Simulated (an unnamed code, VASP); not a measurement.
# Two plane-wave programs on RbCl

```xyz
2
Lattice="0.0000 3.2185 3.2185 3.2185 0.0000 3.2185 3.2185 3.2185 0.0000" Properties=species:S:1:pos:R:3 pbc="T T T"
Rb    0.0000    0.0000    0.0000
Cl    3.2185    3.2185    3.2185
```

Change from the starting cell: volume scaled by 0.95, PAW files.

Alike in both runs: task electric field gradients; functional PBE; k mesh 7 × 7 × 7; occupations fermi-dirac, width 0.02 eV; no spin polarisation.

|  | VASP | unnamed code |
| --- | --- | --- |
| version | VASP 6.6.1 | unnamed code |
| potentials or method | VASP PAW PBE potentials, release 64 (Rb_sv, Cl) | PAW with the unnamed code's default frozen-core files, scalar-relativistic |
| plane-wave cutoff (eV) | 400 | 420 |
| valence electrons in the cell | 16 | 16 |

|  | VASP | unnamed code | unnamed code less VASP |
| --- | --- | --- | --- |
| gap on the k mesh at the Fermi level (eV) | 5.22 | 5.22 | +0.005 |
| pressure (GPa) | 2.3 | 2.3 | -0.01 |

Time and hardware:

- unnamed code: 2.8 s of wall time on 1 thread of an Intel Xeon Platinum 8259CL (Skylake/Cascade Lake), started by `dft run input.yaml --threads 1 --pin off --max-ram 2048MiB --backend cpu --events-out ev --progress --plain --runs-dir out`.

Each run was timed once on a shared host, so it is rough. A time includes anything else that the run computed. The unnamed code was a development build. These times show the scale of the cost.
